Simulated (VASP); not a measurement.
Here is a VASP 6.6.1 calculation.

Contents of INCAR:

```
SYSTEM = O
  PREC = Accurate
  ENCUT = 520
  EDIFF = 1E-6
  ISMEAR = -1
  SIGMA = 0.05
  LREAL = .False.
  LASPH = .True.
  NELM = 200
  ALGO = Normal
  ISIF = 2
  LWAVE = .False.
  LCHARG = .False.
  ISPIN = 2
  MAGMOM = 1 1
  LORBIT = 11
  GGA = PE
  NBANDS = 17
  GGA_COMPAT = .False.
  NELMDL = -8
```

KPOINTS

```
regular mesh
0
Gamma
  1 1 1
  0 0 0
```

Contents of POSCAR:

```
O
1.0
    9.0000000000      0.0000000000      0.0000000000
    0.0000000000      9.5000000000      0.0000000000
    0.0000000000      0.0000000000     10.0000000000
O
2
Direct
    0.5000000000      0.5000000000      0.4391083668
    0.5000000000      0.5000000000      0.5608916332
```

Potentials or basis: VASP PAW PBE potentials, release 64 (O).

Run with:

```console
$ cat potpaw_PBE.64/O/POTCAR > POTCAR
$ mpirun -np 1 vasp_gam > vasp.out
```

Problem. Predict the site moments.

Solution. O +0.81 μB.

Problem. Predict the largest force.

Solution. 1.173 eV/Å.

Problem. Predict the gap between the frontier levels.

Solution. 2.31 eV.

Problem. Estimate the net moment.

Solution. 2.00 μB per cell.

Forces on the atoms (eV/Å):
```
O    0.000  0.000 -1.173
O    0.000  0.000  1.173
```

Caveat: the standard files for N, O and F lose accuracy on very short bonds.

Cost: the PBE single point behind this (2 atoms in its input) took 2.1 min of wall time on one MPI rank of Intel Xeon (Emerald Rapids). The host was shared with other jobs, which can slow a run.
